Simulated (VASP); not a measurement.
# Si7GeO15 (a cell with a defect) in VASP: a series of runs, part 2 of 2

VASP 6.6.1.

## (4) Single point, LDA

The input, INCAR:

```
PREC     = Accurate       # precision mode
ENCUT    = 520            # plane-wave cutoff, eV
EDIFF    = 1E-6           # SCF threshold, eV
ISMEAR   = -1             # smearing method
SIGMA    = 0.01           # smearing width, eV
LREAL    = F              # projectors in reciprocal space
LASPH    = T              # aspherical terms in the spheres
NELM     = 120            # most SCF steps
ALGO     = Normal         # electronic algorithm
ISIF     = 2              # what is computed and relaxed
LWAVE    = F              # write WAVECAR
LCHARG   = F              # write CHGCAR
GGA      = CA             # functional
NBANDS   = 83             # bands
GGA_COMPAT= F
```

The input, KPOINTS:

```
Automatic mesh
0
Gamma
  1 1 1
  0.25 0.25 0.25
```

The input, POSCAR:

```
Si7GeO15
1.0
    0.0000000000      5.0813926900      7.0944098900
    5.0813926900      0.0000000000      7.0944098900
    5.0813926900      5.0813926900      0.0000000000
Si Ge O
7 1 15
Direct
    0.2444219300      0.2607472300      0.5080591800
    0.7336046500      0.7668335000      1.0014138900
    0.1327334400      0.6147018400      0.1068452600
    0.6296779100      0.1425772900      0.6206221700
    0.3830108100      0.8685687400      0.3863675900
    0.8665229500      0.3810313900      0.8775908000
    0.0117069100      0.0014140400      0.2393475100
    0.5322953700      0.4365768500      0.7217221400
    0.0136820800      0.3930610100      0.6492125600
    0.5116122600      0.9043201600      0.1521938600
    1.0596448900      0.8193036900      0.1650051300
    0.4113553100      0.2013926400      0.6203710700
    0.9244609200      0.6471549400      1.1128725500
    0.1833488400      0.8988734000      0.3703428100
    0.7062366700      0.3485478500      0.8719481600
    0.0140226600      0.1806506900      0.0417903000
    0.5390095600      0.6342227600      0.5084362500
    0.2989160500      0.0462037400      0.4998169200
    0.7391013900      0.5989395100      0.9492394000
    0.2783659000      0.5861942000      0.8759661900
    0.7799409300      0.1170257300      0.3914636100
    0.2560525500      0.4048657400      0.2787119100
    0.7498585500      0.9311904300      0.7896691400
```

Potentials or basis: VASP PAW LDA potentials, release 64 (Si, Ge_d, O).

Run with:

```console
> cat potpaw_LDA.64/Si/POTCAR potpaw_LDA.64/Ge_d/POTCAR potpaw_LDA.64/O/POTCAR > POTCAR
> mpirun -np 1 vasp_std > vasp.out
```

OUTCAR:

```text
PREC = Accurate
   ENCUT = 520
   EDIFF = 1E-6
   ISMEAR = -1
   LREAL = F
   LASPH = T
   NELM = 120
   ISIF = 2
   GGA = CA

 ion  position               nearest neighbor table
   1  0.244  0.261  0.508-   9 1.62  18 1.62  22 1.62  12 1.63   6 3.09   3 3.13
   2  0.734  0.767  0.001-  13 1.62  19 1.62  10 1.62  23 1.64   5 3.04   3 3.11   4 3.13
   3  0.133  0.615  0.107-  20 1.62  13 1.63  11 1.63  22 1.63   2 3.11   1 3.13
[... 564 lines left out ...]
  Total      -12.9187215    -11.4899568    -11.3923272      0.9151832      1.8358256     -1.9332957
  in kB      -56.4960818    -50.2478159    -49.8208628      4.0022740      8.0284223     -8.4546783
  external PRESSURE =     -52.1882535 kB  Pullay stress =       0.0000000 kB

 VOLUME and BASIS-vectors are now :
 -----------------------------------------------------------------------------
  energy-cutoff  :      520.00
  volume of cell :      366.36
      direct lattice vectors                 reciprocal lattice vectors
     0.000000000  5.081392690  7.094409890    -0.098398221  0.098398221  0.070478025
     5.081392690  0.000000000  7.094409890     0.098398221 -0.098398221  0.070478025
     5.081392690  5.081392690  0.000000000     0.098398221  0.098398221 -0.070478025

 POSITION                                       TOTAL-FORCE (eV/Angst)
 -----------------------------------------------------------------------------------
      3.90661      3.82365      3.58388         0.029362      0.006742     -0.014626
      3.90377      3.73492     10.64472         0.036247     -0.004280     -0.032304
      3.66646      1.21739      5.30261         0.017871     -0.004021     -0.012406
      3.87812      6.35327      5.47869        -0.190487     -0.007674     -0.150748
      6.37682      3.90951      8.87922         0.015358     -0.036463      0.018846
      6.39555      8.86253      8.85066         0.019308     -0.009627      0.022172
[... 15 lines left out ...]
      3.47353      2.71735      4.68883         0.221564     -0.120480     -0.169949
      8.74436      7.82294     11.92605         0.157999     -0.174619     -0.205668
 -----------------------------------------------------------------------------------
    total drift:                               -0.001029     -0.000878     -0.001164

  FREE ENERGIE OF THE ION-ELECTRON SYSTEM (eV)
  ---------------------------------------------------
  free  energy   TOTEN  =      -193.2064328128 eV

  energy  without entropy=     -193.2064328128  energy(sigma->0) =     -193.20643281
```

stdout:

```text
POSCAR found type information on POSCAR SiGeO
 POSCAR found :  3 types and      23 ions
 scaLAPACK will be used
 -----------------------------------------------------------------------------
|                                                                             |
|                                                                             |
|     You have a (more or less) 'large supercell' and for larger cells it     |
|     might be more efficient to use real-space projection operators.         |
|     Therefore, try LREAL= Auto in the INCAR file.                           |
|     Mind: For very accurate calculation, you might also keep the            |
|     reciprocal projection scheme (i.e. LREAL=.FALSE.).                      |
|                                                                             |
 -----------------------------------------------------------------------------

 LDA part: xc-table for (Slater(with rela. corr.)+CA(PZ))
 , standard interpolation
 POSCAR, INCAR and KPOINTS ok, starting setup
 FFT: planning ... GRIDC
 FFT: planning ... GRID_SOFT
 FFT: planning ... GRID
 WAVECAR not read
 entering main loop
```

It took 5.1 min on 1 thread of Intel Xeon 8481C, shared host; peak memory 0.47 GiB.

What came out:

- Free energy: -193.2064 eV
- Pressure: -5.2 GPa
- Largest force: 0.435 eV/Å
- Band gap on the k mesh: 5.40 eV

Forces on the atoms (eV/Å):
```
Si   0.029  0.007 -0.015
Si   0.036 -0.004 -0.032
Si   0.018 -0.004 -0.012
Si  -0.190 -0.008 -0.151
Si   0.015 -0.036  0.019
Si   0.019 -0.010  0.022
Si  -0.010 -0.003 -0.001
Ge   0.348  0.037  0.258
O   -0.103  0.294 -0.145
O   -0.152  0.283 -0.184
O    0.000  0.073  0.003
O   -0.178 -0.085  0.151
O   -0.054 -0.168  0.251
O   -0.069 -0.148  0.235
O   -0.027 -0.285  0.231
O    0.081 -0.198 -0.303
O    0.213 -0.077 -0.310
O   -0.119 -0.133  0.181
O   -0.131  0.207  0.194
O   -0.104  0.289  0.007
O   -0.004  0.266 -0.023
O    0.222 -0.120 -0.170
O    0.158 -0.175 -0.206
```
